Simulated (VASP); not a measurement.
# ZnSnN (P1) in VASP: notebook

The runs below take ZnSnN through single point, relaxation of cell and atoms, with PBE.

All numbers are computed with VASP 6.6.1; they aren't measurements. Logs are shortened: lines on timing, memory, paths and dates and some standing lists are left out, and cuts for length are marked.

## 1. The cell of the first run

The typed cell holds 3 atoms: a = 3.385 Å, b = 3.433 Å, c = 4.468 Å, α = 85.01°, β = 89.64°, γ = 87.01°.

## 2. Single point, PBE

Contents of INCAR:

```
PREC = Accurate ; ENCUT = 520
EDIFF = 1E-6 ; ISMEAR = 0
SIGMA = 0.1 ; LREAL = F
LASPH = T ; NELM = 80
ALGO = Normal ; ISIF = 2
LWAVE = F ; LCHARG = F
GGA = PE ; NBANDS = 22
```

Contents of KPOINTS:

```
Automatic mesh
0
Gamma
  6 6 4
```

Contents of POSCAR:

```
ZnSnN
1.0
    3.3854096444      0.0000000000      0.0000000000
    0.1790178713      3.4284206026      0.0000000000
    0.0276889168      0.3880613122      4.4507995918
Zn Sn N
1 1 1
Direct
    0.5020283986      0.4794102461      0.5838758742
    0.0010233416      0.0170427313      0.0489665784
    0.4969482596      0.0035470227      0.3671575475
```

Potentials or basis: VASP PAW PBE potentials, release 64 (Zn, Sn_d, N).

The run is started by

```sh
> cat potpaw_PBE.64/Zn/POTCAR potpaw_PBE.64/Sn_d/POTCAR potpaw_PBE.64/N/POTCAR > POTCAR
> mpirun -np 1 vasp_std > vasp.out
```

OUTCAR:

```text
PREC = Accurate
   ENCUT = 520
   EDIFF = 1E-6
   ISMEAR = 0
   LREAL = F
   LASPH = T
   NELM = 80
   ISIF = 2
   GGA = PE

 ion  position               nearest neighbor table
   1  0.502  0.479  0.584-   3 1.97   3 1.97   2 2.98   2 3.06   2 3.30   2 3.31   2 3.38   2 3.39

   2  0.001  0.017  0.049-   3 2.20   3 2.21   1 2.98   1 3.06   1 3.30   1 3.31   1 3.38   1 3.39

   3  0.497  0.004  0.367-   1 1.97   1 1.97   2 2.20   2 2.21

  LATTYP: Found a triclinic cell.
 ALAT       =     3.4330912057
 B/A-ratio  =     1.3013842216
 C/A-ratio  =     0.9861111871
 COS(alpha) =     0.0061974793
 COS(beta)  =     0.0521448050
 COS(gamma) =     0.0870629280

  Lattice vectors:

 A1 = (   0.1790178713,   3.4284206026,   0.0000000000)
 A2 = (   0.0276889168,   0.3880613122,   4.4507995918)
 A3 = (   3.3854096444,   0.0000000000,   0.0000000000)

Analysis of symmetry for initial positions (statically):
=====================================================================
 Subroutine PRICEL returns:
 Original cell was already a primitive cell.

 Routine SETGRP: Setting up the symmetry group for a
 triclinic supercell.

 Subroutine GETGRP returns: Found  1 space group operations
 (whereof  1 operations were pure point group operations)
 out of a pool of  2 trial point group operations.

The static configuration has the point symmetry C_1 .

Analysis of symmetry for dynamics (positions and initial velocities):
=====================================================================
 Subroutine PRICEL returns:
 Original cell was already a primitive cell.

 Routine SETGRP: Setting up the symmetry group for a
 triclinic supercell.

 Subroutine GETGRP returns: Found  1 space group operations
 (whereof  1 operations were pure point group operations)
 out of a pool of  2 trial point group operations.

The dynamic configuration has the point symmetry C_1 .

 Subroutine INISYM returns: Found  1 space group operations
 (whereof  1 operations are pure point group operations),
 and found     1 'primitive' translations

----------------------------------------------------------------------------------------

                                     Primitive cell

  volume of cell :      51.6587

  direct lattice vectors                    reciprocal lattice vectors
     3.385409644  0.000000000  0.000000000     0.295385228 -0.015423789 -0.000492838
     0.179017871  3.428420603  0.000000000     0.000000000  0.291679498 -0.025431280
     0.027688917  0.388061312  4.450799592     0.000000000  0.000000000  0.224678730

  length of vectors
     3.385409644  3.433091206  4.467770726     0.295788048  0.292786064  0.224678730

  position of ions in fractional coordinates (direct lattice)
     0.502028399  0.479410246  0.583875874
     0.001023342  0.017042731  0.048966578
     0.496948260  0.003547023  0.367157547

  ion indices of the primitive-cell ions
   primitive index   ion index
                 1           1
                 2           2
                 3           3

----------------------------------------------------------------------------------------

 KPOINTS: Automatic mesh

Automatic generation of k-mesh.
 Grid dimensions read from file:
 generate k-points for:    6    6    4

 Generating k-lattice:

  Cartesian coordinates                     Fractional coordinates (reciprocal lattice)
     0.049230871 -0.002570631 -0.000082140     0.166666667  0.000000000 -0.000000000
     0.000000000  0.048613250 -0.004238547     0.000000000  0.166666667 -0.000000000
     0.000000000  0.000000000  0.056169683     0.000000000  0.000000000  0.250000000

  Length of vectors
     0.049298008  0.048797677  0.056169683

  Shift w.r.t. Gamma in fractional coordinates (k-lattice)
     0.000000000  0.000000000  0.000000000

 Subroutine IBZKPT returns following result:
 ===========================================

 Found     76 irreducible k-points:

 Following reciprocal coordinates:
            Coordinates               Weight
  0.000000  0.000000  0.000000      1.000000
  0.166667  0.000000  0.000000      2.000000
  0.333333  0.000000 -0.000000      2.000000
  0.500000  0.000000 -0.000000      1.000000
  0.000000  0.166667  0.000000      2.000000
  0.166667  0.166667  0.000000      2.000000
[... 16 lines left out ...]
  0.333333  0.000000  0.250000      2.000000
  0.500000  0.000000  0.250000      2.000000
 [... further k-points ...]
   k-points           NKPTS =     76   k-points in BZ     NKDIM =     76   number of bands    NBANDS=     22
   number of dos      NEDOS =    301   number of ions     NIONS =      3
   total plane-waves  NPLWV =  28224
   dimension x,y,z NGX =    28 NGY =   28 NGZ =   36
   dimension x,y,z NGXF=    56 NGYF=   56 NGZF=   72
   ions per type =               1   1   1
   NGX,Y,Z   is equivalent  to a cutoff of  13.75, 13.56, 13.40 a.u.
   NGXF,Y,Z  is equivalent  to a cutoff of  27.50, 27.12, 26.79 a.u.
 SYSTEM =  unknown system
   PREC   = accura    normal or accurate (medium, high low for compatibility)
   ISTART =      0    job   : 0-new  1-cont  2-samecut
   ICHARG =      2    charge: 1-file 2-atom 10-const
   ISPIN  =      1    spin polarized calculation?
   LNONCOLLINEAR =      F non collinear calculations
   LSORBIT =      F    spin-orbit coupling
   LASPH  =      T    aspherical Exc in radial PAW
   ENCUT  =  520.0 eV  38.22 Ry    6.18 a.u.   6.29  6.38  8.31*2*pi/ulx,y,z
   NELM   =     80;   NELMIN=  2; NELMDL= -5     # of ELM steps
   EDIFF  = 0.1E-05   stopping-criterion for ELM
   LREAL  =      F    real-space projection
   EDIFFG = 0.1E-04   stopping-criterion for IOM
   NSW    =      0    number of steps for IOM
   IBRION =     -1    ionic relax: 0-MD 1-quasi-New 2-CG
   NFREE  =      0    steps in history (QN), initial steepest desc. (CG)
   ISIF   =      2    stress and relaxation
   ISYM   =      2    0-nonsym 1-usesym 2-fastsym
   POTIM  = 0.5000    time-step for ionic-motion
   TEBEG  =    0.0;   TEEND  =   0.0 temperature during run
   PSTRESS=    0.0 pullay stress
   NELECT =      31.0000    total number of electrons
   NUPDOWN=      -1.0000    fix difference up-down
   EMIN   =  10.00;   EMAX   =-10.00  energy-range for DOS
   EFERMI =   0.00;   METHOD = LEGACY
   ISMEAR =     0;   SIGMA  =   0.10  broadening in eV -4-tet -1-fermi 0-gaus
   EFERMI_NEDOS =   21; number of points for ismear=-14 and -15
   IALGO  =     38    algorithm
   IMIX   =      4    mixing-type and parameters
     AMIX     =   0.40;   BMIX     =  1.00
     AMIX_MAG =   1.60;   BMIX_MAG =  1.00
  volume/ion in A,a.u.               =      17.22       116.20
  Fermi-wavevector in a.u.,A,eV,Ry     =   1.380854  2.609435 25.942996  1.906756
  Thomas-Fermi vector in A             =   2.505692
   LORBIT       =      0    0 simple, 1 ext, 2 COOP (PROOUT), +10 PAW based schemes
   GGA     = PE    functional components
   LHFCALC =     F    Hartree Fock is set to
   AEXX    =    0.0000 exact exchange contribution
   IVDW    =     0    specifies the selected vdW correction
   LEPSILON=     F    determine dielectric tensor
   LRPA    =     F    only Hartree local field effects (RPA)
 non-spin polarized calculation
 Gauss-broadening in eV      SIGMA  =   0.10
  energy-cutoff  :      520.00
  volume of cell :       51.66
 maximum number of plane-waves:      1401
 NGX is ok and might be reduce to    28
   NGX = 13   NGY = 13   NGZ = 17

 number of electron      30.9999995 magnetization

 Free energy of the ion-electron system (eV)
  ---------------------------------------------------
  ext. energy  EPLUGINS =         0.00000000
  ---------------------------------------------------
  free energy    TOTEN  =       -12.50328181 eV

  energy without entropy =      -12.49605748  energy(sigma->0) =      -12.49966964

 E-fermi :   5.6840     XC(G=0): -10.6236

 val. band max:        5.6801599802   @ k =   0.5000   0.1667   0.2500
 cond. band min:       5.6896142717   @ k =   0.1667   0.3333   0.5000
 fundamental gap:      0.0094542914
 Fermi energy:         5.6840423292

 k-point     1 :       0.0000    0.0000    0.0000
  band No.  band energies     occupation
      1     -15.8491      2.00000
      2     -15.6704      2.00000
      3     -15.6521      2.00000
      4     -15.6464      2.00000
      5     -15.6358      2.00000
      6      -9.7728      2.00000
[... 14 lines left out ...]
     21      14.3412      0.00000
     22      14.9129      0.00000

 k-point     2 :       0.1667    0.0000    0.0000
  band No.  band energies     occupation
      1     -15.8237      2.00000
      2     -15.6791      2.00000
      3     -15.6531      2.00000
      4     -15.6500      2.00000
      5     -15.6438      2.00000
      6      -9.5806      2.00000
[... 14 lines left out ...]
     21      14.5053      0.00000
     22      14.8338      0.00000

 k-point     3 :       0.3333    0.0000   -0.0000
  band No.  band energies     occupation
      1     -15.7885      2.00000
      2     -15.7353      2.00000
      3     -15.6719      2.00000
      4     -15.6466      2.00000
      5     -15.5974      2.00000
      6      -9.1382      2.00000
[... 14 lines left out ...]
     21      13.9956      0.00000
     22      14.9792      0.00000

 k-point     4 :       0.5000    0.0000   -0.0000
  band No.  band energies     occupation
      1     -15.7858      2.00000
      2     -15.7541      2.00000
      3     -15.6828      2.00000
      4     -15.6450      2.00000
      5     -15.5660      2.00000
      6      -8.8758      2.00000
[... 14 lines left out ...]
     21      13.7963      0.00000
     22      16.0900      0.00000

 k-point     5 :       0.0000    0.1667    0.0000
  band No.  band energies     occupation
      1     -15.8258      2.00000
      2     -15.6652      2.00000
      3     -15.6618      2.00000
      4     -15.6478      2.00000
      5     -15.6418      2.00000
      6      -9.6334      2.00000
[... 14 lines left out ...]
     21      14.0587      0.00000
     22      15.4457      0.00000

 k-point     6 :       0.1667    0.1667    0.0000
  band No.  band energies     occupation
      1     -15.7985      2.00000
      2     -15.6752      2.00000
      3     -15.6628      2.00000
      4     -15.6573      2.00000
      5     -15.6450      2.00000
      6      -9.4566      2.00000
[... 14 lines left out ...]
     21      14.0940      0.00000
     22      15.7482      0.00000

 k-point     7 :       0.3333    0.1667   -0.0000
  band No.  band energies     occupation
      1     -15.7719      2.00000
      2     -15.7197      2.00000
      3     -15.6841      2.00000
      4     -15.6567      2.00000
      5     -15.5964      2.00000
      6      -9.0328      2.00000
[... 324 lines left out ...]
      6      -8.4345      2.00000
[... 14 lines left out ...]
     21      13.0780      0.00000
     22      13.4259      0.00000

 k-point    21 :       0.0000    0.0000    0.2500
  band No.  band energies     occupation
      1     -15.8473      2.00000
      2     -15.6662      2.00000
      3     -15.6525      2.00000
      4     -15.6478      2.00000
      5     -15.6359      2.00000
      6      -9.6728      2.00000
[... 14 lines left out ...]
     21      13.7753      0.00000
     22      15.1744      0.00000

 k-point    22 :       0.1667    0.0000    0.2500
  band No.  band energies     occupation
      1     -15.8223      2.00000
      2     -15.6819      2.00000
      3     -15.6534      2.00000
      4     -15.6491      2.00000
      5     -15.6414      2.00000
      6      -9.4805      2.00000
[... 14 lines left out ...]
     21      14.1256      0.00000
     22      15.3869      0.00000

 k-point    23 :       0.3333    0.0000    0.2500
  band No.  band energies     occupation
      1     -15.7907      2.00000
      2     -15.7390      2.00000
      3     -15.6718      2.00000
      4     -15.6474      2.00000
      5     -15.5939      2.00000
      6      -9.0419      2.00000
[... 14 lines left out ...]
     21      14.2186      0.00000
     22      15.6277      0.00000

 k-point    24 :       0.5000    0.0000    0.2500
  band No.  band energies     occupation
      1     -15.7953      2.00000
      2     -15.7526      2.00000
      3     -15.6828      2.00000
      4     -15.6458      2.00000
      5     -15.5627      2.00000
      6      -8.7845      2.00000
[... 14 lines left out ...]
     21      13.8471      0.00000
     22      15.5822      0.00000

 [... further k-points ...]

------------------------ aborting loop because EDIFF is reached ----------------------------------------

  FORCE on cell =-STRESS in cart. coord.  units (eV):
  Direction    XX          YY          ZZ          XY          YZ          ZX
  --------------------------------------------------------------------------------------
  -------------------------------------------------------------------------------------
  Total        0.1301149      0.3473786      0.5438340      0.0891387     -0.0347335      0.0006261
  in kB        4.0354716     10.7738328     16.8668349      2.7646090     -1.0772475      0.0194179
  external PRESSURE =      10.5587131 kB  Pullay stress =       0.0000000 kB

 VOLUME and BASIS-vectors are now :
 -----------------------------------------------------------------------------
  energy-cutoff  :      520.00
  volume of cell :       51.66
      direct lattice vectors                 reciprocal lattice vectors
     3.385409644  0.000000000  0.000000000     0.295385228 -0.015423789 -0.000492838
     0.179017871  3.428420603  0.000000000     0.000000000  0.291679498 -0.025431280
     0.027688917  0.388061312  4.450799592     0.000000000  0.000000000  0.224678730

 POSITION                                       TOTAL-FORCE (eV/Angst)
 -----------------------------------------------------------------------------------
      1.80156      1.87020      2.59871         0.007966      0.047971      0.020132
      0.00787      0.07743      0.21794        -0.048005      0.000472     -0.042929
      1.69317      0.15464      1.63414         0.040039     -0.048442      0.022797
 -----------------------------------------------------------------------------------
    total drift:                                0.000571     -0.000886     -0.000476

  FREE ENERGIE OF THE ION-ELECTRON SYSTEM (eV)
  ---------------------------------------------------
  free  energy   TOTEN  =       -12.5032818082 eV

  energy  without entropy=      -12.4960574797  energy(sigma->0) =      -12.49966964
```

Wall time 31 s (1 thread of Intel Xeon 6975P-C (Granite Rapids), shared host); peak memory 0.23 GiB.

What came out:

```
Free energy            : -12.5033 eV
Pressure               : 1.1 GPa
Largest force          : 0.067 eV/Å
Band gap on the k mesh : zero (an odd number of electrons rules out a gap without spin polarisation)
```

Forces in eV/Å, atoms in the order of the input:
```
Zn   0.008  0.048  0.020
Sn  -0.048  0.000 -0.043
N    0.040 -0.048  0.023
```

Caveat: spin-orbit coupling is left out, which moves the levels of the heavy elements.

## 3. Relaxation of cell and atoms, PBE

Contents of INCAR:

```
SYSTEM = ZnSnN
PREC     = Accurate       ! precision mode
ENCUT    = 600            ! plane-wave cutoff, eV
EDIFF    = 1E-6           ! SCF threshold, eV
ISMEAR   = 0              ! smearing method
SIGMA    = 0.1            ! smearing width, eV
LREAL    = .False.        ! projectors in reciprocal space
LASPH    = .True.         ! aspherical terms in the spheres
NELM     = 80             ! most SCF steps
ALGO     = Normal         ! electronic algorithm
ISIF     = 3              ! what is computed and relaxed
LWAVE    = .False.        ! write WAVECAR
LCHARG   = .False.        ! write CHGCAR
GGA      = PE             ! functional
IBRION   = 2              ! ionic algorithm
NSW      = 90             ! ionic steps
EDIFFG   = -0.04          ! ionic threshold
```

Contents of KPOINTS:

```
Automatic mesh
0
Gamma
  6 6 4
  0 0 0
```

POSCAR is that of step 2.

Potentials or basis: VASP PAW PBE potentials, release 64 (Zn, Sn_d, N).

The run is started by

```sh
> cat potpaw_PBE.64/Zn/POTCAR potpaw_PBE.64/Sn_d/POTCAR potpaw_PBE.64/N/POTCAR > POTCAR
> mpirun -np 1 vasp_std > vasp.out
```

It took 94 s on 1 thread of Intel Xeon 6975P-C (Granite Rapids), shared host; peak memory 0.26 GiB.

The run converged. Its results:

- Free energy: -12.5112 eV
- Relaxed volume: 17.45 Å³/atom
- Relaxed cell: a = 3.362 Å, b = 3.439 Å, c = 4.549 Å, α = 85.70°, β = 89.79°, γ = 86.33°
- Space group after relaxing (to 0.1 Å): P1 (No. 1)
- Energy gained by relaxing: 2.2 meV/atom
- Ionic steps: 5
- Pressure after relaxing: 0.1 GPa
- Largest force after relaxing: 0.035 eV/Å
- Band gap on the k mesh: zero (an odd number of electrons rules out a gap without spin polarisation)

Forces in eV/Å, atoms in the order of the input:
```
Zn   0.014  0.001  0.012
Sn   0.016 -0.015 -0.003
N   -0.030  0.014 -0.009
```

Stress tensor (GPa, compression positive):
```
 0.19  0.35 -0.19
 0.35 -0.07 -0.09
-0.19 -0.09  0.10
```

Step by step:
```csv
step,energy change (eV),largest force (eV/Å),pressure (GPa),volume (Å³)
1,0.0000,0.0670,0.98,51.66
2,-0.0027,0.0943,-0.50,52.45
3,-0.0029,0.0725,-0.19,52.30
4,-0.0042,0.0516,-0.13,52.31
5,-0.0065,0.0347,0.07,52.34
```

Final structure:
```xyz
3
Lattice="3.3618 0.0208 -0.0059 0.1988 3.4329 -0.0187 0.0220 0.3647 4.5347" Properties=species:S:1:pos:R:3 pbc="T T T"
Zn    1.7974    1.8762    2.6241
Sn    3.3614    0.0969    0.2249
N     1.6862    0.1496    1.6645
```

Levels at points of the mesh, in eV from the Fermi level:
```csv
k point,band 13,band 14,band 15,band 16,band 17,band 18,band 19
"(0.00, 0.00, 0.00)",-4.42,-2.67,-2.38,1.69,3.54,5.20,6.23
"(0.50, 0.00, 0.00)",-3.28,-2.09,-1.81,-1.69,1.74,5.00,5.49
"(0.00, 0.50, 0.00)",-4.94,-3.11,-2.03,-1.06,2.08,4.71,6.59
"(0.50, 0.50, 0.00)",-4.77,-3.48,-2.46,-0.67,1.10,2.30,4.40
"(0.00, 0.00, 0.50)",-2.37,-2.08,-1.29,-0.51,4.16,4.99,5.90
"(0.50, 0.00, 0.50)",-5.11,-4.44,-1.75,1.66,3.39,3.45,5.70
"(0.00, 0.50, 0.50)",-5.97,-3.76,-1.95,-0.13,2.53,3.59,7.00
"(0.50, 0.50, 0.50)",-4.78,-4.51,-1.94,-1.08,0.64,1.05,3.99
```

Caveat: spin-orbit coupling is left out, which moves the levels of the heavy elements.
